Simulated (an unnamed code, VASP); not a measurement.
One calculation of Rh, two programs

File INCAR:

```
SYSTEM = Rh
ALGO = Normal
EDIFF = 1E-6
EDIFFG = -0.04
ENCUT = 600
GGA = PE
IBRION = 2
ISIF = 3
ISMEAR = 0
LASPH = .True.
LCHARG = .False.
LREAL = .False.
LWAVE = .False.
NELM = 100
NSW = 90
PREC = Accurate
SIGMA = 0.1
```

File KPOINTS:

```
k-points
0
Gamma
  10 10 10
  0 0 0
```

File POSCAR:

```
Rh
1.0
    0.0000000000      1.4077056800      2.4655695200
    1.3582624900      0.0000000000      2.4655695200
    1.3582624900      1.4077056800      0.0000000000
Rh
1
Direct
    0.0000000000      0.0000000000      0.0000000000
```

Input for the unnamed code:

```yaml
crystal:
  lattice:
    - [0.0, 1.40770568, 2.46556952]
    - [1.35826249, 0.0, 2.46556952]
    - [1.35826249, 1.40770568, 0.0]
  atoms:
    - { symbol: Rh, position: [0.0, 0.0, 0.0] }
basis:
  ecutwfc: 420
kpoints:
  mp_grid: { grid: [10, 10, 10] }
hamiltonian:
  xc: pbe
scf:
  occupations: { method: gaussian, width: 0.1 }
  lower_state_search: "off"
output:
  forces: true
  stress: true
  eigenvalues: true
relax:
  adjacent_minimum: "off"
  f_tol: 0.04
  max_steps: 70
  cell: { stress_tol: 0.4 }
```

Alike in both runs: task relaxation of cell and atoms; functional PBE; k mesh 10 × 10 × 10; occupations gaussian, width 0.1 eV; no spin polarisation.

|  | VASP | unnamed code |
| --- | --- | --- |
| version | VASP 6.6.1 | unnamed code |
| potentials or method | VASP PAW PBE potentials, release 64 (Rh_pv), cutoff 600 eV | scalar-relativistic, plane waves, PAW |
| valence electrons in the cell | 15 | 17 |

|  | VASP | unnamed code | unnamed code less VASP |
| --- | --- | --- | --- |
| gap on the k mesh at the Fermi level, each at its own relaxed structure (eV) | none | none | - |
| relaxed volume (Å³/atom) | 14.00 | 14.04 | +0.041 |
| relaxed length of the cell vector where the two differ most in proportion (Å) | 2.698 | 2.708 | +0.0098 |

A gap of «none» marks a metal or a gap that the smearing closes. VASP's potentials hold 15 valence electrons a cell and the unnamed code's 17, so a difference there can come from the potentials and not from the codes.

Noted on VASP's run: the volume moved by over 15 %.

Run times:

- unnamed code: 30 s of wall time on 1 thread of an Arm Neoverse V2, started by `dft run input.yaml --threads 1 --pin off --max-ram 2560MiB --backend cpu --events-out ev --progress --plain --runs-dir out`.

Each time is that of a single run on a shared host, so it is rough. The unnamed code's time covers its whole relaxation, of 19 steps. The unnamed code was a development build.
